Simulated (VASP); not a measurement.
Write the native input for VASP 6.6.1 that does the following.

```yaml
Task: relaxation of cell and atoms
Functional: PBE
Potentials_or_basis: VASP PAW PBE potentials, release 64 (Tl_d, Br)
Cutoff: 500 eV
k_mesh: 7 × 7 × 7
Occupations: fermi-dirac, width 0.05 eV
Spin: no spin polarisation
Target_pressure: 20 GPa
Dipole_correction: no
Further_INCAR_settings: ALGO = Normal; EDIFF = 1e-07; IBRION = 2; EDIFFG = -0.01; NSW = 80; ISIF = 3
```

The structure of TlBr lies in POSCAR:

```
TlBr
1.0
    3.9800000000      0.0000000000      0.0000000000
    0.0000000000      3.9800000000      0.0000000000
    0.0000000000      0.0000000000      3.9800000000
Tl Br
1 1
Direct
    0.0000000000      0.0000000000      0.0000000000
    0.5000000000      0.5000000000      0.5000000000
```

The input as run:

INCAR

```
SYSTEM = TlBr
PREC = Accurate ; ENCUT = 500
EDIFF = 1E-7 ; ISMEAR = -1
SIGMA = 0.05 ; LREAL = .FALSE.
LASPH = .TRUE. ; NELM = 120
ALGO = Normal ; ISIF = 3
LWAVE = .FALSE. ; LCHARG = .FALSE.
GGA = PE ; IBRION = 2
NSW = 80 ; EDIFFG = -0.01
PSTRESS = 200.0 ; GGA_COMPAT = .FALSE.
NELMIN = 4
```

KPOINTS

```
regular mesh
0
G
  7 7 7
  0 0 0
```

Potentials or basis: VASP PAW PBE potentials, release 64 (Tl_d, Br).

Launch:

```console
$ cat potpaw_PBE.64/Tl_d/POTCAR potpaw_PBE.64/Br/POTCAR > POTCAR
$ mpirun -np 1 vasp_std > vasp.out
```

Results of the run:

The relaxed volume is 22.71 Å³/atom, the relaxed cell is a = 3.568 Å, b = 3.568 Å, c = 3.568 Å, α = 90.00°, β = 90.00°, γ = 90.00° and the space group after relaxing (to 0.1 Å) is Pm-3m (No. 221). The energy change on relaxing (the run minimises the enthalpy) is +440.9 meV/atom, the ionic steps are 7 and the pressure after relaxing is 20.0 GPa. The band gap on the k mesh is 1.12 eV (least direct gap 1.90 eV).

Caveat: the cell is relaxed towards a set pressure, so the run minimises the enthalpy, not the energy; the volume moved by over 15 % at a fixed basis, so the end points are rough; spin-orbit coupling is left out, which moves the levels of the heavy elements; an odd mesh through Γ misses points on the zone boundary, where band edges can lie.

Wall time 3.3 min on 1 thread of Intel Xeon 8259CL, on a shared host, peak memory 0.16 GiB.
